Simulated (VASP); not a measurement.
The system is MoS2.

```
Mo S
1.0
     3.23115    0.00000    0.00000
    -1.61558    2.79826    0.00000
     0.00000    0.00000   12.56571
Mo S
2 4
Cartesian
  1.6156 0.9328 9.4243
  0.0000 1.8655 3.1414
  1.6156 0.9328 4.7373
  0.0000 1.8655 11.0201
  1.6156 0.9328 1.5456
  0.0000 1.8655 7.8284
```

Base run:

```yaml
Program: VASP 6.6.1
Functional: PBE
Dispersion: D4
Potentials_or_basis: VASP PAW PBE potentials, release 64 (Mo_sv, S)
Cutoff: 520 eV
k_mesh: 10 × 10 × 3
Occupations: fermi-dirac, width 0.05 eV
Spin: no spin polarisation
```

Its results: band gap on the k mesh 0.98 eV (least direct gap 1.73 eV); pressure -9.1 GPa; largest force 0.940 eV/Å.

Task: The run is repeated on the same cell with these changes: functional from PBE to RPBE. What comes out?

Result: Band gap on the k mesh 1.03 eV (least direct gap 1.73 eV); pressure -10.7 GPa; largest force 0.919 eV/Å.

Caveats: the cell stands under tension; the PAW data sets were made with another functional, which shifts forces and pressure a little (at least some runs).

A k mesh can miss the band edges.

Wall time of the runs with 6 atoms in the input: PBE+D4 single point, 63 s; RPBE+D4 single point, 67 s. They ran on one MPI rank of AMD EPYC 9R45 (Zen 5). Launch command: `mpirun -np 1 vasp_std > vasp.out`. Each time covers all that its run computed. The hosts were shared with other jobs, which can slow a run.
